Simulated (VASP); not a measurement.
Input of a VASP 6.6.1 run:

File INCAR:

```
PREC     = Accurate       # precision mode
ENCUT    = 500            # plane-wave cutoff, eV
EDIFF    = 1E-6           # SCF threshold, eV
ISMEAR   = 0              # smearing method
SIGMA    = 0.1            # smearing width, eV
LREAL    = F              # projectors in reciprocal space
LASPH    = T              # aspherical terms in the spheres
NELM     = 200            # most SCF steps
ALGO     = Normal         # electronic algorithm
ISIF     = 2              # what is computed and relaxed
LWAVE    = F              # write WAVECAR
LCHARG   = F              # write CHGCAR
GGA      = PE             # functional
NBANDS   = 25             # bands
GGA_COMPAT= F            
LMAXMIX  = 6              # l up to which the mixer works
```

The input KPOINTS:

```
Automatic mesh
0
Gamma
  4 4 4
```

File POSCAR:

```
Dy3Br
1.0
    0.0000000000      4.0099291000      4.0099291000
    4.0099291000      0.0000000000      4.0099291000
    4.0099291000      4.0099291000      0.0000000000
Dy Br
3 1
Direct
    0.7500000000      0.7500000000      0.7500000000
    0.5000000000      0.5000000000      0.5000000000
    0.2500000000      0.2500000000      0.2500000000
    0.0000000000      0.0000000000      0.0000000000
```

Potentials or basis: VASP PAW PBE potentials, release 64 (Dy_3, Br), 4f in core.

Launch:

```sh
$ cat potpaw_PBE.64/Dy_3/POTCAR potpaw_PBE.64/Br/POTCAR > POTCAR
$ mpirun -np 1 vasp_std > vasp.out
```

**Question.** Predict the pressure.

**Answer.** -2.2 GPa.

**Question.** What does it give for the band gap on the k mesh?

**Answer.** Zero (bands 17 and 18 overlap by 0.36 eV).

Caveat: spin-orbit coupling is left out, which moves the levels of the heavy elements; the 4f electrons are frozen in the core, so they carry no moment and show no levels; the run has no spin polarisation. Spin polarisation is off, so any magnetic state and its effect on volume and gap are missing.

Cost: the PBE single point behind this (4 atoms in its input) took 20 s of wall time on one MPI rank of Intel Xeon 6975P-C (Granite Rapids). The host was shared with other jobs.
